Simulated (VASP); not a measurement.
Wanted: the native input for a VASP 6.6.1 run.

| Property | Result |
| --- | --- |
| Task | relaxation of cell and atoms |
| Functional | PBEsol |
| Potentials or basis | VASP PAW PBE potentials, release 64 (Na_pv, Cl) |
| Cutoff | 500 eV |
| k mesh | 12 × 12 × 12 |
| Occupations | gaussian, width 0.02 eV |
| Spin | no spin polarisation |
| Target pressure | 18 GPa |
| Dipole correction | no |
| Further INCAR settings | ALGO = Normal; EDIFF = 1e-07; IBRION = 2; EDIFFG = -0.004; NSW = 70; ISIF = 3 |

The structure of NaCl lies in POSCAR:

```
NaCl
1.0
    0.0000000000      2.4306692509      2.4306692509
    2.4306692509      0.0000000000      2.4306692509
    2.4306692509      2.4306692509      0.0000000000
Na Cl
1 1
Direct
    0.0000000000      0.0000000000      0.0000000000
    0.5000000000      0.5000000000      0.5000000000
```

One way to write it, as run:

INCAR

```
  PREC = Accurate
  ENCUT = 500
  EDIFF = 1E-7
  ISMEAR = 0
  SIGMA = 0.02
  LREAL = F
  LASPH = T
  NELM = 120
  ALGO = Normal
  ISIF = 3
  LWAVE = F
  LCHARG = F
  GGA = PS
  IBRION = 2
  NSW = 70
  EDIFFG = -0.004
  PSTRESS = 180.0
  GGA_COMPAT = F
  NELMIN = 4
```

KPOINTS

```
Automatic mesh
0
Gamma
  12 12 12
```

Potentials or basis: VASP PAW PBE potentials, release 64 (Na_pv, Cl).

Command:

```console
$ cat potpaw_PBE.64/Na_pv/POTCAR potpaw_PBE.64/Cl/POTCAR > POTCAR
$ mpirun -np 1 vasp_std > vasp.out
```

Results of the run:

- Relaxed volume: 15.91 Å³/atom
- Relaxed cell: a = 3.557 Å, b = 3.557 Å, c = 3.557 Å, α = 60.00°, β = 60.00°, γ = 60.00°
- Space group after relaxing (to 0.1 Å): Fm-3m (No. 225)
- Energy change on relaxing (the run minimises the enthalpy): -229.6 meV/atom
- Ionic steps: 3
- Pressure after relaxing: 18.0 GPa
- Band gap on the k mesh: 6.58 eV

Caveat: the cell is relaxed towards a set pressure, so the run minimises the enthalpy, not the energy; the PAW data sets were made with another functional, which shifts forces and pressure a little.

Wall time 60 s on 1 thread of Intel(R) Xeon(R) Processor (Emerald Rapids), on a shared host, peak memory 0.16 GiB.
